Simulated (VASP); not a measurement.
Input of a VASP 6.6.1 run:

File INCAR:

```
ALGO = Normal
EDIFF = 1E-6
ENCUT = 500
GGA = PE
GGA_COMPAT = F
ISIF = 2
ISMEAR = 0
ISPIN = 2
LASPH = T
LCHARG = T
LELF = T
LMAXMIX = 4
LORBIT = 11
LREAL = F
LVHAR = T
LWAVE = F
MAGMOM = 4 0 0 0 0
NBANDS = 20
NELM = 200
PREC = Accurate
SIGMA = 0.15
```

Contents of KPOINTS:

```
k-points
0
Gamma
  4 4 4
```

POSCAR

```
MnH4
1.0
    2.8372696457      1.6380983937      1.1586801285
   -2.8372696457      1.6380983937      1.1586801285
    0.0000000000     -3.2761967875      1.1586801285
Mn H
1 4
Direct
    0.5000000000      0.5000000000      0.5000000000
    0.5000000000      0.0000000000      0.5000000000
    0.5000000000      0.5000000000      0.0000000000
    0.0000000000      0.5000000000      0.5000000000
    0.0000000000      0.0000000000      0.0000000000
```

Potentials or basis: VASP PAW PBE potentials, release 64 (Mn_pv, H).

Command:

```bash
$ cat potpaw_PBE.64/Mn_pv/POTCAR potpaw_PBE.64/H/POTCAR > POTCAR
$ mpirun -np 1 vasp_std > vasp.out
```

Question: Estimate the pressure.

Answer: -0.8 GPa.

Question: What does it give for the site moments?

Answer: Mn +3.00; H -0.04 μB.

Question: Predict the net moment.

Answer: 2.90 μB per cell.

Caveat: the k points lie up to 0.55 Å⁻¹ apart.

The PBE single point behind this (5 atoms in its input) took 43 s on one MPI rank of Intel Xeon 8259CL. The host was shared, so the time is rough.
